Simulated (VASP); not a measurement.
Input of a VASP 6.6.1 run:

INCAR

```
SYSTEM = Te2Pb3Se
PREC     = Accurate       ! precision mode
ENCUT    = 520            ! plane-wave cutoff, eV
EDIFF    = 1E-6           ! SCF threshold, eV
ISMEAR   = 0              ! smearing method
SIGMA    = 0.1            ! smearing width, eV
LREAL    = .False.        ! projectors in reciprocal space
LASPH    = .True.         ! aspherical terms in the spheres
NELM     = 80             ! most SCF steps
ALGO     = Normal         ! electronic algorithm
ISIF     = 2              ! what is computed and relaxed
LWAVE    = .False.        ! write WAVECAR
LCHARG   = .True.         ! write CHGCAR
GGA      = PE             ! functional
LELF     = .True.         ! ELF
LVHAR    = .True.       
NBANDS   = 39             ! bands
```

The input KPOINTS:

```
regular mesh
0
Gamma
  6 6 6
  0 0 0
```

File POSCAR:

```
Te2Pb3Se
1.0
   -2.2859855542      9.6490382993      2.3215515687
    2.2859855542     -9.6490382993      2.3215515687
    2.2859855542      9.6490382993     -2.3215515687
Te Pb Se
2 3 1
Direct
    0.3144328280      0.9826533564      0.3317794715
    0.6508738849      0.9826533564      0.6682205285
    0.1687184592      0.0074572549      0.1612612043
    0.8461960506      0.0074572549      0.8387387957
    0.5548976824      0.0548976824      0.5000000000
    0.9720057985      0.9720057985      0.0000000000
```

Potentials or basis: VASP PAW PBE potentials, release 64 (Te, Pb_d, Se).

The run is started by

```bash
$ cat potpaw_PBE.64/Te/POTCAR potpaw_PBE.64/Pb_d/POTCAR potpaw_PBE.64/Se/POTCAR > POTCAR
$ mpirun -np 1 vasp_std > vasp.out
```

Task: Predict the largest force.

Result: 0.027 eV/Å.

Task: Estimate the band gap on the k mesh.

Result: 0.76 eV.

Forces in eV/Å, atoms in the order of the input:
```
Te   0.000  0.004  0.026
Te   0.000 -0.004  0.026
Pb   0.000 -0.004 -0.023
Pb   0.000  0.004 -0.023
Pb   0.000  0.000 -0.021
Se   0.000  0.000  0.015
```

Caveat: spin-orbit coupling is left out, which moves the levels of the heavy elements. A k mesh can miss the band edges.

Cost: the PBE single point behind this (6 atoms in its input) took 30 min of wall time on one MPI rank of Intel Xeon Platinum 8488C (Sapphire Rapids). The host was shared, so the time is rough.
